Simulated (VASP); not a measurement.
Input of a VASP 6.6.1 run:

The input INCAR:

```
SYSTEM = Al4BSbP2
PREC = Accurate
ENCUT = 500
EDIFF = 1E-6
ISMEAR = 0
SIGMA = 0.2
LREAL = .False.
LASPH = .True.
NELM = 120
ALGO = Normal
ISIF = 2
LWAVE = .False.
LCHARG = .False.
GGA = PE
NBANDS = 25
GGA_COMPAT = .False.
```

KPOINTS

```
regular mesh
0
Gamma
  4 4 3
  0 0 0
```

Contents of POSCAR:

```
Al4BSbP2
1.0
    5.4780716775      0.0000000000      0.0000000000
   -2.7390358387      4.7441492364      0.0000000000
    0.0000000000      0.0000000000      5.2364223189
Al B Sb P
4 1 1 2
Direct
    0.8372942329      0.1627057671      0.7614023087
    0.8372942329      0.6745884658      0.7614023087
    0.3254115342      0.1627057671      0.7614023087
    0.0000000000      0.0000000000      0.2702543683
    0.6666666667      0.3333333333      0.4811754987
    0.3333333333      0.6666666667      0.2855399810
    0.6666666667      0.3333333333      0.1178232803
    0.3333333333      0.6666666667      0.7840966956
```

Potentials or basis: VASP PAW PBE potentials, release 64 (Al, B, Sb, P).

Launch:

```console
$ cat potpaw_PBE.64/Al/POTCAR potpaw_PBE.64/B/POTCAR potpaw_PBE.64/Sb/POTCAR potpaw_PBE.64/P/POTCAR > POTCAR
$ mpirun -np 1 vasp_std > vasp.out
```

Q: What does it give for the largest force?

A: 0.060 eV/Å.

Q: Estimate the pressure.

A: -0.1 GPa.

Forces in eV/Å, atoms in the order of the input:
```
Al  -0.052  0.030 -0.007
Al   0.000 -0.060 -0.007
Al   0.052  0.030 -0.007
Al   0.000  0.000  0.003
B    0.000  0.000  0.021
Sb   0.000  0.000  0.007
P    0.000  0.000  0.000
P    0.000  0.000 -0.011
```

Caveat: the k points lie up to 0.40 Å⁻¹ apart, too coarse for converged energies and pressures of a metal.

Cost: the PBE single point behind this (8 atoms in its input) needed 20 s (wall time) on one MPI rank of Intel Xeon 8481C. The host was shared with other jobs, which can slow a run.
